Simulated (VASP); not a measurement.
# SbS3 (P4/mmm) in VASP: relaxation of cell and atoms with PBE

Aim: the relaxation of cell and atoms of SbS3 with PBE.

All numbers are computed with VASP 6.6.1; they aren't measurements. Logs are shortened: lines on timing, memory, paths and dates and some standing lists are left out, and cuts for length are marked.

## (1) The cell of the first run

Symmetry: P4/mmm, No. 123, tetragonal system. The conventional cell has a = 4.634 Å, b = 4.634 Å, c = 3.491 Å, α = 90.00°, β = 90.00°, γ = 90.00°. Within 3.8 Å of Sb (site symmetry 4/mmm) lie 12 S at 2.90 to 3.28 Å and 2 Sb at 3.49 Å. Within 3.8 Å of S (site symmetry 4/mmm) lie 10 S at 2.90 to 3.49 Å and 4 Sb at 3.28 Å. Within 3.8 Å of S (site symmetry mmm) lie 4 Sb at 2.90 Å and 10 S at 2.90 to 3.49 Å.

The cell was generated, and may not be a known phase.

## (2) Relaxation of cell and atoms, PBE

INCAR reads:

```
ALGO     = Normal         # electronic algorithm
EDIFF    = 1E-7           # SCF threshold, eV
EDIFFG   = -0.04          # ionic threshold
ENCUT    = 500            # plane-wave cutoff, eV
GGA      = PE             # functional
GGA_COMPAT= False        
IBRION   = 2              # ionic algorithm
ISIF     = 3              # what is computed and relaxed
ISMEAR   = 0              # smearing method
LASPH    = True           # aspherical terms in the spheres
LCHARG   = False          # write CHGCAR
LREAL    = False          # projectors in reciprocal space
LWAVE    = False          # write WAVECAR
NELM     = 120            # most SCF steps
NELMIN   = 4            
NSW      = 90             # ionic steps
PREC     = Accurate       # precision mode
SIGMA    = 0.1            # smearing width, eV
```

KPOINTS reads:

```
k-points
0
Gamma
  4 4 6
```

POSCAR reads:

```
SbS3
1.0
    4.6338918052      0.0000000000      0.0000000000
    0.0000000000      4.6338918052      0.0000000000
    0.0000000000      0.0000000000      3.4905256635
Sb S
1 3
Direct
    0.0000000000      0.0000000000      0.0000000000
    0.5000000000      0.5000000000      0.0000000000
    0.0000000000      0.5000000000      0.5000000000
    0.5000000000      0.0000000000      0.5000000000
```

Potentials or basis: VASP PAW PBE potentials, release 64 (Sb, S).

Run with:

```sh
> cat potpaw_PBE.64/Sb/POTCAR potpaw_PBE.64/S/POTCAR > POTCAR
> mpirun -np 1 vasp_std > vasp.out
```

OUTCAR:

```text
EDIFF = 1E-7
   EDIFFG = -0.04
   ENCUT = 500
   GGA = PE
   IBRION = 2
   ISIF = 3
   ISMEAR = 0
   LASPH = True
   LREAL = False
   NELM = 120
   NELMIN = 4
   NSW = 90
   PREC = Accurate

 ion  position               nearest neighbor table
   1  0.000  0.000  0.000-   3 2.90   4 2.90   3 2.90   4 2.90   3 2.90   3 2.90   4 2.90   4 2.90
                             2 3.28   2 3.28   2 3.28   2 3.28
   2  0.500  0.500  0.000-   1 3.28   1 3.28   1 3.28   1 3.28
   3  0.000  0.500  0.500-   1 2.90   1 2.90   1 2.90   1 2.90
   4  0.500  0.000  0.500-   1 2.90   1 2.90   1 2.90   1 2.90

  LATTYP: Found a simple tetragonal cell.
 ALAT       =     4.6338918052
 C/A-ratio  =     0.7532600696

  Lattice vectors:

 A1 = (   4.6338918052,   0.0000000000,   0.0000000000)
 A2 = (   0.0000000000,   4.6338918052,   0.0000000000)
 A3 = (   0.0000000000,   0.0000000000,   3.4905256635)

Analysis of symmetry for initial positions (statically):
=====================================================================
 Subroutine PRICEL returns:
 Original cell was already a primitive cell.

 Routine SETGRP: Setting up the symmetry group for a
 simple tetragonal supercell.

 Subroutine GETGRP returns: Found 16 space group operations
 (whereof 16 operations were pure point group operations)
 out of a pool of 16 trial point group operations.

The static configuration has the point symmetry D_4h.

Analysis of symmetry for dynamics (positions and initial velocities):
=====================================================================
 Subroutine PRICEL returns:
 Original cell was already a primitive cell.

 Routine SETGRP: Setting up the symmetry group for a
 simple tetragonal supercell.

 Subroutine GETGRP returns: Found 16 space group operations
 (whereof 16 operations were pure point group operations)
 out of a pool of 16 trial point group operations.

The dynamic configuration has the point symmetry D_4h.

 Subroutine INISYM returns: Found 16 space group operations
 (whereof 16 operations are pure point group operations),
 and found     1 'primitive' translations

----------------------------------------------------------------------------------------

                                     Primitive cell

  volume of cell :      74.9519

  direct lattice vectors                    reciprocal lattice vectors
     4.633891805  0.000000000  0.000000000     0.215801327  0.000000000  0.000000000
     0.000000000  4.633891805  0.000000000     0.000000000  0.215801327  0.000000000
     0.000000000  0.000000000  3.490525664     0.000000000  0.000000000  0.286489800

  length of vectors
     4.633891805  4.633891805  3.490525664     0.215801327  0.215801327  0.286489800

  position of ions in fractional coordinates (direct lattice)
     0.000000000  0.000000000  0.000000000
     0.500000000  0.500000000  0.000000000
     0.000000000  0.500000000  0.500000000
     0.500000000  0.000000000  0.500000000

  ion indices of the primitive-cell ions
   primitive index   ion index
                 1           1
                 2           2
                 3           3
                 4           4

----------------------------------------------------------------------------------------

 KPOINTS: k-points

Automatic generation of k-mesh.
 Grid dimensions read from file:
 generate k-points for:    4    4    6

 Generating k-lattice:

  Cartesian coordinates                     Fractional coordinates (reciprocal lattice)
     0.053950332  0.000000000  0.000000000     0.250000000  0.000000000  0.000000000
     0.000000000  0.053950332  0.000000000     0.000000000  0.250000000  0.000000000
     0.000000000  0.000000000  0.047748300     0.000000000  0.000000000  0.166666667

  Length of vectors
     0.053950332  0.053950332  0.047748300

  Shift w.r.t. Gamma in fractional coordinates (k-lattice)
     0.000000000  0.000000000  0.000000000

 Subroutine IBZKPT returns following result:
 ===========================================

 Found     24 irreducible k-points:

 Following reciprocal coordinates:
            Coordinates               Weight
  0.000000  0.000000  0.000000      1.000000
  0.250000  0.000000  0.000000      4.000000
  0.500000  0.000000  0.000000      2.000000
  0.250000  0.250000  0.000000      4.000000
  0.500000  0.250000  0.000000      4.000000
  0.500000  0.500000  0.000000      1.000000
[... 16 lines left out ...]
  0.500000  0.250000  0.500000      4.000000
  0.500000  0.500000  0.500000      1.000000
   k-points           NKPTS =     24   k-points in BZ     NKDIM =     24   number of bands    NBANDS=     15
   number of dos      NEDOS =    301   number of ions     NIONS =      4
   total plane-waves  NPLWV =  36288
   dimension x,y,z NGX =    36 NGY =   36 NGZ =   28
   dimension x,y,z NGXF=    72 NGYF=   72 NGZF=   56
   ions per type =               1   3
   NGX,Y,Z   is equivalent  to a cutoff of  12.92, 12.92, 13.34 a.u.
   NGXF,Y,Z  is equivalent  to a cutoff of  25.83, 25.83, 26.67 a.u.
 SYSTEM =  unknown system
   PREC   = accura    normal or accurate (medium, high low for compatibility)
   ISTART =      0    job   : 0-new  1-cont  2-samecut
   ICHARG =      2    charge: 1-file 2-atom 10-const
   ISPIN  =      1    spin polarized calculation?
   LNONCOLLINEAR =      F non collinear calculations
   LSORBIT =      F    spin-orbit coupling
   LASPH  =      T    aspherical Exc in radial PAW
   ENCUT  =  500.0 eV  36.75 Ry    6.06 a.u.   8.45  8.45  6.36*2*pi/ulx,y,z
   NELM   =    120;   NELMIN=  4; NELMDL= -5     # of ELM steps
   EDIFF  = 0.1E-06   stopping-criterion for ELM
   LREAL  =      F    real-space projection
   EDIFFG = -.4E-01   stopping-criterion for IOM
   NSW    =     90    number of steps for IOM
   IBRION =      2    ionic relax: 0-MD 1-quasi-New 2-CG
   NFREE  =      1    steps in history (QN), initial steepest desc. (CG)
   ISIF   =      3    stress and relaxation
   ISYM   =      2    0-nonsym 1-usesym 2-fastsym
   POTIM  = 0.5000    time-step for ionic-motion
   TEBEG  =    0.0;   TEEND  =   0.0 temperature during run
   PSTRESS=    0.0 pullay stress
   NELECT =      23.0000    total number of electrons
   NUPDOWN=      -1.0000    fix difference up-down
   EMIN   =  10.00;   EMAX   =-10.00  energy-range for DOS
   EFERMI =   0.00;   METHOD = LEGACY
   ISMEAR =     0;   SIGMA  =   0.10  broadening in eV -4-tet -1-fermi 0-gaus
   EFERMI_NEDOS =   21; number of points for ismear=-14 and -15
   IALGO  =     38    algorithm
   IMIX   =      4    mixing-type and parameters
     AMIX     =   0.40;   BMIX     =  1.00
     AMIX_MAG =   1.60;   BMIX_MAG =  1.00
  volume/ion in A,a.u.               =      18.74       126.45
  Fermi-wavevector in a.u.,A,eV,Ry     =   1.104222  2.086678 16.589682  1.219307
  Thomas-Fermi vector in A             =   2.240692
   LORBIT       =      0    0 simple, 1 ext, 2 COOP (PROOUT), +10 PAW based schemes
   GGA     = PE    functional components
   LHFCALC =     F    Hartree Fock is set to
   AEXX    =    0.0000 exact exchange contribution
   IVDW    =     0    specifies the selected vdW correction
   LEPSILON=     F    determine dielectric tensor
   LRPA    =     F    only Hartree local field effects (RPA)
 conjugate gradient relaxation of ions
 non-spin polarized calculation
 Gauss-broadening in eV      SIGMA  =   0.10
  energy-cutoff  :      500.00
  volume of cell :       74.95
 maximum number of plane-waves:      1931
 NGX is ok and might be reduce to    36
   NGX = 17   NGY = 17   NGZ = 13

--------------------------------------- Ionic step        1  -------------------------------------------

 number of electron      22.9999999 magnetization

 Free energy of the ion-electron system (eV)
  ---------------------------------------------------
  ext. energy  EPLUGINS =         0.00000000
  ---------------------------------------------------
  free energy    TOTEN  =       -13.98266492 eV

  energy without entropy =      -13.97179038  energy(sigma->0) =      -13.97722765

------------------------ aborting loop because EDIFF is reached ----------------------------------------

  FORCE on cell =-STRESS in cart. coord.  units (eV):
  Direction    XX          YY          ZZ          XY          YZ          ZX
  --------------------------------------------------------------------------------------
  -------------------------------------------------------------------------------------
  Total        0.4996118      0.4996118     -0.9169251      0.0000000      0.0000000      0.0000000
  in kB       10.6797400     10.6797400    -19.6002588      0.0000000      0.0000000      0.0000000
  external PRESSURE =       0.5864071 kB  Pullay stress =       0.0000000 kB
[... 61 lines left out ...]
  energy  without entropy=      -13.9822556322  energy(sigma->0) =      -13.98805942

--------------------------------------- Ionic step        3  -------------------------------------------

 number of electron      23.0000005 magnetization

 Free energy of the ion-electron system (eV)
  ---------------------------------------------------
  ext. energy  EPLUGINS =         0.00000000
  ---------------------------------------------------
  free energy    TOTEN  =       -13.99554978 eV

  energy without entropy =      -13.98370456  energy(sigma->0) =      -13.98962717

 E-fermi :   7.8047     XC(G=0): -10.7500

 val. band max:        7.7474790953   @ k =   0.5000   0.5000   0.1667
 cond. band min:       7.8287685266   @ k =   0.2500   0.0000   0.3333
 fundamental gap:      0.0812894312
 Fermi energy:         7.8047271300

 k-point     1 :       0.0000    0.0000    0.0000
  band No.  band energies     occupation
      1      -7.9058      2.00000
      2      -4.4782      2.00000
      3      -3.6074      2.00000
      4       0.2564      2.00000
      5       1.1335      2.00000
      6       1.1335      2.00000
      7       4.2212      2.00000
      8       4.7588      2.00000
      9       4.7588      2.00000
     10       6.9637      2.00000
     11       8.2506      0.00000
     12       9.2698      0.00000
     13       9.2698      0.00000
     14      11.5449      0.00000
     15      11.8710      0.00000
[... 443 lines left out ...]
  FREE ENERGIE OF THE ION-ELECTRON SYSTEM (eV)
  ---------------------------------------------------
  free  energy   TOTEN  =       -13.9955497820 eV

  energy  without entropy=      -13.9837045590  energy(sigma->0) =      -13.98962717

 reached required accuracy - stopping structural energy minimisation
```

Run time: 47 s. Hardware: 1 thread of Intel Xeon 8481C, shared host; peak memory 0.2 GiB.

What came out:

| Quantity | Value |
| --- | --- |
| Free energy | -13.9955 eV |
| Relaxed volume | 18.76 Å³/atom |
| Relaxed cell | a = 4.677 Å, b = 4.677 Å, c = 3.431 Å, α = 90.00°, β = 90.00°, γ = 90.00° |
| Space group after relaxing (to 0.1 Å) | P4/mmm (No. 123) |
| Energy gained by relaxing | 3.2 meV/atom |
| Ionic steps | 3 |
| Pressure after relaxing | -0.2 GPa |
| Band gap on the k mesh | zero (an odd number of electrons rules out a gap without spin polarisation) |

Step by step:
```tsv
step	energy change (eV)	largest force (eV/Å)	pressure (GPa)	volume (Å³)
1	0.0000	0.0000	0.06	74.95
2	-0.0112	0.0000	-0.14	75.02
3	-0.0129	0.0000	-0.22	75.05
```

Final structure:
```xyz
4
Lattice="4.6770 0.0000 0.0000 0.0000 4.6770 0.0000 0.0000 0.0000 3.4309" Properties=species:S:1:pos:R:3 pbc="T T T"
Sb    0.0000    0.0000    0.0000
S     2.3385    2.3385    0.0000
S     0.0000    2.3385    1.7155
S     2.3385    0.0000    1.7155
```

Caveat: spin-orbit coupling is left out, which moves the levels of the heavy elements; an odd number of electrons without spin polarisation forces a metal; a magnetic or distorted state may lie lower.

The gap in the log of VASP goes by the Fermi energy; the results here count the filled bands.